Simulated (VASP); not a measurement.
# As (Im-3m) in VASP: a series of runs

The runs below take As through single point, relaxation of cell and atoms, with LDA.

Everything below comes from runs of VASP 6.6.1. Logs are shortened: lines on timing, memory, paths and dates and some standing lists are left out, and cuts for length are marked.

### 1 The cell of the first run

Symmetry: Im-3m, No. 229, cubic system. The conventional cell has a = 3.074 Å, b = 3.074 Å, c = 3.074 Å, α = 90.00°, β = 90.00°, γ = 90.00°. As (site symmetry m-3m) has 14 As at 2.66 to 3.07 Å within 3.5 Å.

This isn't the form of As at room conditions, which is rhombohedral.

### 2 Single point, LDA

Contents of INCAR:

```
ALGO     = Normal         # electronic algorithm
EDIFF    = 1E-6           # SCF threshold, eV
ENCUT    = 500            # plane-wave cutoff, eV
GGA_COMPAT= False        
ISIF     = 2              # what is computed and relaxed
ISMEAR   = -1             # smearing method
LASPH    = True           # aspherical terms in the spheres
LCHARG   = False          # write CHGCAR
LREAL    = False          # projectors in reciprocal space
LWAVE    = False          # write WAVECAR
NBANDS   = 8              # bands
NELM     = 120            # most SCF steps
PREC     = Accurate       # precision mode
SIGMA    = 0.1            # smearing width, eV
```

Contents of KPOINTS:

```
k-points
0
Gamma
  17 17 17
```

Contents of POSCAR:

```
As
1.0
   -1.5368359726      1.5368359726      1.5368359726
    1.5368359726     -1.5368359726      1.5368359726
    1.5368359726      1.5368359726     -1.5368359726
As
1
Direct
    0.0000000000      0.0000000000      0.0000000000
```

Potentials or basis: VASP PAW LDA potentials, release 64 (As).

Run with:

```sh
cat potpaw_LDA.64/As/POTCAR > POTCAR
mpirun -np 1 vasp_std > vasp.out
```

OUTCAR:

```text
EDIFF = 1E-6
   ENCUT = 500
   ISIF = 2
   ISMEAR = -1
   LASPH = True
   LREAL = False
   NELM = 120
   PREC = Accurate

 ion  position               nearest neighbor table
   1  0.000  0.000  0.000-

  LATTYP: Found a body centered cubic cell.
 ALAT       =     3.0736719452

  Lattice vectors:

 A1 = (  -1.5368359726,   1.5368359726,   1.5368359726)
 A2 = (   1.5368359726,  -1.5368359726,   1.5368359726)
 A3 = (   1.5368359726,   1.5368359726,  -1.5368359726)

Analysis of symmetry for initial positions (statically):
=====================================================================
 Subroutine PRICEL returns:
 Original cell was already a primitive cell.

 Routine SETGRP: Setting up the symmetry group for a
 body centered cubic supercell.

 Subroutine GETGRP returns: Found 48 space group operations
 (whereof 48 operations were pure point group operations)
 out of a pool of 48 trial point group operations.

The static configuration has the point symmetry O_h .

Analysis of symmetry for dynamics (positions and initial velocities):
=====================================================================
 Subroutine PRICEL returns:
 Original cell was already a primitive cell.

 Routine SETGRP: Setting up the symmetry group for a
 body centered cubic supercell.

 Subroutine GETGRP returns: Found 48 space group operations
 (whereof 48 operations were pure point group operations)
 out of a pool of 48 trial point group operations.

The dynamic configuration has the point symmetry O_h .

 Subroutine INISYM returns: Found 48 space group operations
 (whereof 48 operations are pure point group operations),
 and found     1 'primitive' translations

----------------------------------------------------------------------------------------

                                     Primitive cell

  volume of cell :      14.5192

  direct lattice vectors                    reciprocal lattice vectors
    -1.536835973  1.536835973  1.536835973     0.000000000  0.325343764  0.325343764
     1.536835973 -1.536835973  1.536835973     0.325343764  0.000000000  0.325343764
     1.536835973  1.536835973 -1.536835973     0.325343764  0.325343764  0.000000000

  length of vectors
     2.661877987  2.661877987  2.661877987     0.460105564  0.460105564  0.460105564

  position of ions in fractional coordinates (direct lattice)
     0.000000000  0.000000000  0.000000000

  ion indices of the primitive-cell ions
   primitive index   ion index
                 1           1

----------------------------------------------------------------------------------------

 KPOINTS: k-points

Automatic generation of k-mesh.
 Grid dimensions read from file:
 generate k-points for:   17   17   17

 Generating k-lattice:

  Cartesian coordinates                     Fractional coordinates (reciprocal lattice)
     0.000000000  0.019137868  0.019137868     0.058823529  0.000000000  0.000000000
     0.019137868  0.000000000  0.019137868     0.000000000  0.058823529  0.000000000
     0.019137868  0.019137868  0.000000000     0.000000000  0.000000000  0.058823529

  Length of vectors
     0.027065033  0.027065033  0.027065033

  Shift w.r.t. Gamma in fractional coordinates (k-lattice)
     0.000000000  0.000000000  0.000000000

 Subroutine IBZKPT returns following result:
 ===========================================

 Found    165 irreducible k-points:

 Following reciprocal coordinates:
            Coordinates               Weight
  0.000000  0.000000  0.000000      1.000000
  0.058824  0.000000  0.000000     12.000000
  0.117647  0.000000  0.000000     12.000000
  0.176471  0.000000  0.000000     12.000000
  0.235294  0.000000  0.000000     12.000000
  0.294118  0.000000  0.000000     12.000000
[... 16 lines left out ...]
  0.411765  0.117647  0.000000     48.000000
  0.176471  0.176471  0.000000     24.000000
 [... further k-points ...]
   k-points           NKPTS =    165   k-points in BZ     NKDIM =    165   number of bands    NBANDS=      8
   number of dos      NEDOS =    301   number of ions     NIONS =      1
   total plane-waves  NPLWV =   8000
   dimension x,y,z NGX =    20 NGY =   20 NGZ =   20
   dimension x,y,z NGXF=    40 NGYF=   40 NGZF=   40
   ions per type =               1
   NGX,Y,Z   is equivalent  to a cutoff of  12.49, 12.49, 12.49 a.u.
   NGXF,Y,Z  is equivalent  to a cutoff of  24.98, 24.98, 24.98 a.u.
 SYSTEM =  unknown system
   PREC   = accura    normal or accurate (medium, high low for compatibility)
   ISTART =      0    job   : 0-new  1-cont  2-samecut
   ICHARG =      2    charge: 1-file 2-atom 10-const
   ISPIN  =      1    spin polarized calculation?
   LNONCOLLINEAR =      F non collinear calculations
   LSORBIT =      F    spin-orbit coupling
   LASPH  =      T    aspherical Exc in radial PAW
   ENCUT  =  500.0 eV  36.75 Ry    6.06 a.u.   4.85  4.85  4.85*2*pi/ulx,y,z
   NELM   =    120;   NELMIN=  2; NELMDL= -5     # of ELM steps
   EDIFF  = 0.1E-05   stopping-criterion for ELM
   LREAL  =      F    real-space projection
   EDIFFG = 0.1E-04   stopping-criterion for IOM
   NSW    =      0    number of steps for IOM
   IBRION =     -1    ionic relax: 0-MD 1-quasi-New 2-CG
   NFREE  =      0    steps in history (QN), initial steepest desc. (CG)
   ISIF   =      2    stress and relaxation
   ISYM   =      2    0-nonsym 1-usesym 2-fastsym
   POTIM  = 0.5000    time-step for ionic-motion
   TEBEG  =    0.0;   TEEND  =   0.0 temperature during run
   PSTRESS=    0.0 pullay stress
   NELECT =       5.0000    total number of electrons
   NUPDOWN=      -1.0000    fix difference up-down
   EMIN   =  10.00;   EMAX   =-10.00  energy-range for DOS
   EFERMI =   0.00;   METHOD = LEGACY
   ISMEAR =    -1;   SIGMA  =   0.10  broadening in eV -4-tet -1-fermi 0-gaus
   EFERMI_NEDOS =   21; number of points for ismear=-14 and -15
   IALGO  =     38    algorithm
   IMIX   =      4    mixing-type and parameters
     AMIX     =   0.40;   BMIX     =  1.00
     AMIX_MAG =   1.60;   BMIX_MAG =  1.00
  volume/ion in A,a.u.               =      14.52        97.98
  Fermi-wavevector in a.u.,A,eV,Ry     =   1.147495  2.168450 17.915388  1.316744
  Thomas-Fermi vector in A             =   2.284174
   LORBIT       =      0    0 simple, 1 ext, 2 COOP (PROOUT), +10 PAW based schemes
   GGA     = CA    functional components
   LHFCALC =     F    Hartree Fock is set to
   AEXX    =    0.0000 exact exchange contribution
   IVDW    =     0    specifies the selected vdW correction
   LEPSILON=     F    determine dielectric tensor
   LRPA    =     F    only Hartree local field effects (RPA)
 non-spin polarized calculation
  energy-cutoff  :      500.00
  volume of cell :       14.52
 maximum number of plane-waves:       378
   NGX =  9   NGY =  9   NGZ =  9

 number of electron       5.0000001 magnetization

 Free energy of the ion-electron system (eV)
  ---------------------------------------------------
  ext. energy  EPLUGINS =         0.00000000
  ---------------------------------------------------
  free energy    TOTEN  =        -4.72875117 eV

  energy without entropy =       -4.71445756  energy(sigma->0) =       -4.72160437

 E-fermi :  10.0383     XC(G=0): -12.0885

 val. band max:       10.0305786508   @ k =  -0.4706  -0.4706   0.1176
 cond. band min:      10.0464698822   @ k =  -0.2353   0.3529   0.1176
 fundamental gap:      0.0158912314
 Fermi energy:        10.0382872136

 k-point     1 :       0.0000    0.0000    0.0000
  band No.  band energies     occupation
      1      -7.8170      2.00000
      2      18.4074      0.00000
      3      18.4074      0.00000
      4      18.4074      0.00000
      5      24.5289      0.00000
      6      24.5289      0.00000
      7      24.5289      0.00000
      8      27.5294      0.00000

 k-point     2 :       0.0588    0.0000    0.0000
  band No.  band energies     occupation
      1      -7.7082      2.00000
      2      17.5626      0.00000
      3      17.9777      0.00000
      4      18.3039      0.00000
      5      23.9304      0.00000
      6      24.2114      0.00000
      7      25.1342      0.00000
      8      26.3394      0.00000

 k-point     3 :       0.1176    0.0000    0.0000
  band No.  band energies     occupation
      1      -7.3823      2.00000
      2      15.5441      0.00000
      3      17.0201      0.00000
      4      18.0058      0.00000
      5      22.8350      0.00000
      6      23.0961      0.00000
      7      26.2240      0.00000
      8      26.4387      0.00000

 k-point     4 :       0.1765    0.0000    0.0000
  band No.  band energies     occupation
      1      -6.8396      2.00000
      2      13.0614      0.00000
      3      15.9484      0.00000
      4      17.5590      0.00000
      5      21.7598      0.00000
      6      21.9389      0.00000
      7      26.1400      0.00000
      8      27.0193      0.00000

 k-point     5 :       0.2353    0.0000    0.0000
  band No.  band energies     occupation
      1      -6.0821      2.00000
      2      10.4814      0.02353
      3      14.9502      0.00000
      4      17.0417      0.00000
      5      20.8258      0.00000
      6      20.9721      0.00000
      7      26.4700      0.00000
      8      27.7656      0.00000
[... 177 lines left out ...]
 k-point    22 :       0.3529    0.1176    0.0000
  band No.  band energies     occupation
      1      -2.3053      2.00000
      2       3.7489      2.00000
      3      10.8094      0.00090
      4      14.4483      0.00000
      5      20.0664      0.00000
      6      22.6142      0.00000
      7      27.3703      0.00000
      8      31.9655      0.00000

 k-point    23 :       0.4118    0.1176    0.0000
  band No.  band energies     occupation
      1      -1.0295      2.00000
      2       2.0761      2.00000
      3      10.5754      0.00925
      4      14.2696      0.00000
      5      19.8880      0.00000
      6      22.5290      0.00000
      7      28.5858      0.00000
      8      30.3899      0.00000

 k-point    24 :       0.1765    0.1765    0.0000
  band No.  band energies     occupation
      1      -4.8990      2.00000
      2       8.9916      1.99994
      3      11.1114      0.00004
      4      15.2060      0.00000
      5      21.6015      0.00000
      6      22.8700      0.00000
      7      26.8944      0.00000
      8      28.7441      0.00000

 [... further k-points ...]

------------------------ aborting loop because EDIFF is reached ----------------------------------------

  FORCE on cell =-STRESS in cart. coord.  units (eV):
  Direction    XX          YY          ZZ          XY          YZ          ZX
  --------------------------------------------------------------------------------------
  -------------------------------------------------------------------------------------
  Total        2.9049469      2.9049469      2.9049469     -0.0000000     -0.0000000      0.0000000
  in kB      320.5577121    320.5577121    320.5577121     -0.0000000     -0.0000000      0.0000000
  external PRESSURE =     320.5577121 kB  Pullay stress =       0.0000000 kB

 VOLUME and BASIS-vectors are now :
 -----------------------------------------------------------------------------
  energy-cutoff  :      500.00
  volume of cell :       14.52
      direct lattice vectors                 reciprocal lattice vectors
    -1.536835973  1.536835973  1.536835973     0.000000000  0.325343764  0.325343764
     1.536835973 -1.536835973  1.536835973     0.325343764  0.000000000  0.325343764
     1.536835973  1.536835973 -1.536835973     0.325343764  0.325343764  0.000000000

 POSITION                                       TOTAL-FORCE (eV/Angst)
 -----------------------------------------------------------------------------------
      0.00000      0.00000      0.00000         0.000000     -0.000000      0.000000
 -----------------------------------------------------------------------------------
    total drift:                                0.000000      0.000000     -0.000000

  FREE ENERGIE OF THE ION-ELECTRON SYSTEM (eV)
  ---------------------------------------------------
  free  energy   TOTEN  =        -4.7287511698 eV

  energy  without entropy=       -4.7144575637  energy(sigma->0) =       -4.72160437
```

It took 10 s on 1 thread of Intel Xeon (Emerald Rapids), shared host; peak memory 0.13 GiB.

What came out:

| Quantity | Value |
| --- | --- |
| Free energy | -4.7288 eV |
| Pressure | 32.1 GPa |
| Band gap on the k mesh | zero (an odd number of electrons rules out a gap without spin polarisation) |

Caveat: the cell stands under pressure; an odd number of electrons without spin polarisation forces a metal; a magnetic or distorted state may lie lower.

[end of part 1 of 2]

The gap in the log of VASP goes by the Fermi energy; the results here count the filled bands.